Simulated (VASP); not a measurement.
A run of VASP 6.6.1 is set up as follows.

Contents of INCAR:

```
ALGO = Normal ; EDIFF = 1E-6
ENCUT = 600 ; GGA = CA
GGA_COMPAT = False ; ISIF = 2
ISMEAR = 0 ; LASPH = True
LCHARG = False ; LREAL = False
LWAVE = False ; NBANDS = 16
NELM = 120 ; PREC = Accurate
SIGMA = 0.02
```

File KPOINTS:

```
k-points
0
Gamma
  12 12 4
```

File POSCAR:

```
BN
1.0
    2.4889496140      0.0000000000      0.0000000000
   -1.2444748070      2.1554935944      0.0000000000
    0.0000000000      0.0000000000      6.4930494206
B N
2 2
Direct
    0.3333333333      0.6666666667      0.2500000000
    0.6666666667      0.3333333333      0.7500000000
    0.3333333333      0.6666666667      0.7500000000
    0.6666666667      0.3333333333      0.2500000000
```

Potentials or basis: VASP PAW LDA potentials, release 64 (B, N).

Run with:

```sh
$ cat potpaw_LDA.64/B/POTCAR potpaw_LDA.64/N/POTCAR > POTCAR
$ mpirun -np 1 vasp_std > vasp.out
```

**Question.** Predict the pressure.

**Answer.** 0.3 GPa.

**Question.** Predict the band gap on the k mesh.

**Answer.** 4.05 eV (least direct gap 4.47 eV).

Stress tensor (GPa, compression positive):
```
 0.56  0.00  0.00
 0.00  0.56  0.00
 0.00  0.00 -0.27
```

A k mesh can miss the band edges. LDA gaps usually lie below the measured ones, often by a third to a half.

The LDA single point behind this (4 atoms in its input) took 30 s (wall time) on one MPI rank of Intel Xeon (Emerald Rapids). The host was shared with other jobs, which can slow a run.
